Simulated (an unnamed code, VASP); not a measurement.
## Hf3B2: VASP beside the unnamed code

INCAR

```
SYSTEM = Hf3B2
PREC     = Accurate       ! precision mode
ENCUT    = 600            ! plane-wave cutoff, eV
EDIFF    = 1E-6           ! SCF threshold, eV
ISMEAR   = 0              ! smearing method
SIGMA    = 0.1            ! smearing width, eV
LREAL    = .FALSE.        ! projectors in reciprocal space
LASPH    = .TRUE.         ! aspherical terms in the spheres
NELM     = 100            ! most SCF steps
ALGO     = Normal         ! electronic algorithm
ISIF     = 3              ! what is computed and relaxed
LWAVE    = .FALSE.        ! write WAVECAR
LCHARG   = .FALSE.        ! write CHGCAR
GGA      = PE             ! functional
IBRION   = 2              ! ionic algorithm
NSW      = 90             ! ionic steps
EDIFFG   = -0.04          ! ionic threshold
```

File KPOINTS:

```
regular mesh
0
G
  4 4 4
  0 0 0
```

POSCAR

```
Hf3B2
1.0
    4.2871524600      0.0000000000      0.0000000000
    0.0000000000      4.2871524600      0.0000000000
    0.0000000000      0.0000000000      4.0560034300
Hf B
3 2
Direct
    0.0000000000      0.5000000000      0.0570057300
    0.0000000000      0.0000000000      0.5000000000
    0.5000000000      0.0000000000      0.9429942700
    0.5000000000      0.5000000000      0.5000000000
    0.0000000000      0.0000000000      0.0000000000
```

Input for the unnamed code:

```yaml
crystal:
  lattice:
    - [4.28715246, 0.0, 0.0]
    - [0.0, 4.28715246, 0.0]
    - [0.0, 0.0, 4.05600343]
  atoms:
    - { symbol: Hf, position: [0.0, 0.5, 0.05700573] }
    - { symbol: Hf, position: [0.0, 0.0, 0.5] }
    - { symbol: Hf, position: [0.5, 0.0, 0.94299427] }
    - { symbol: B, position: [0.5, 0.5, 0.5] }
    - { symbol: B, position: [0.0, 0.0, 0.0] }
basis:
  ecutwfc: 420
kpoints:
  mp_grid: { grid: [4, 4, 4] }
hamiltonian:
  xc: pbe
scf:
  occupations: { method: gaussian, width: 0.1 }
  lower_state_search: "off"
output:
  forces: true
  stress: true
  eigenvalues: true
relax:
  adjacent_minimum: "off"
  f_tol: 0.04
  max_steps: 70
  cell: { stress_tol: 0.4 }
```

Alike in both runs: task relaxation of cell and atoms; functional PBE; k mesh 4 × 4 × 4; occupations gaussian, width 0.1 eV; no spin polarisation.

|  | VASP | unnamed code |
| --- | --- | --- |
| version | VASP 6.6.1 | unnamed code |
| potentials or method | VASP PAW PBE potentials, release 64 (Hf_pv, B), cutoff 600 eV | scalar-relativistic, plane waves, PAW |
| valence electrons in the cell | 36 | 84 |

VASP gave:

```
gap on the k mesh at the Fermi level, each at its own relaxed structure (eV) : none
relaxed volume (Å³/atom)                                                     : 17.40
relaxed length of the cell vector where the two differ most in proportion (Å)              : 4.424
```

**Question.** Which values does the unnamed code return?

**Answer.** gap on the k mesh at the Fermi level, each at its own relaxed structure (eV): none; relaxed volume (Å³/atom): 17.41; relaxed length of the cell vector where the two differ most in proportion (Å): 4.430.

A gap of «none» marks a metal or a gap that the smearing closes. VASP's potentials hold 36 valence electrons a cell and the unnamed code's 84, so a difference there can come from the potentials and not from the codes.

The k mesh is coarse, so the values compare programs but aren't converged. Spin-orbit coupling is off throughout. Noted on VASP's run: the volume moved by over 15 %.

How long it took:

- unnamed code: 21 s of wall time on 1 thread of an Intel Xeon 6975P-C (Granite Rapids), started by `dft run input.yaml --threads 1 --pin off --max-ram 2560MiB --backend cpu --events-out ev --progress --plain --runs-dir out`.

Each time is that of a single run on a shared host, so it is rough. The unnamed code's time covers its whole relaxation, of 6 steps. The unnamed code was a development build. These times show the scale of the cost.
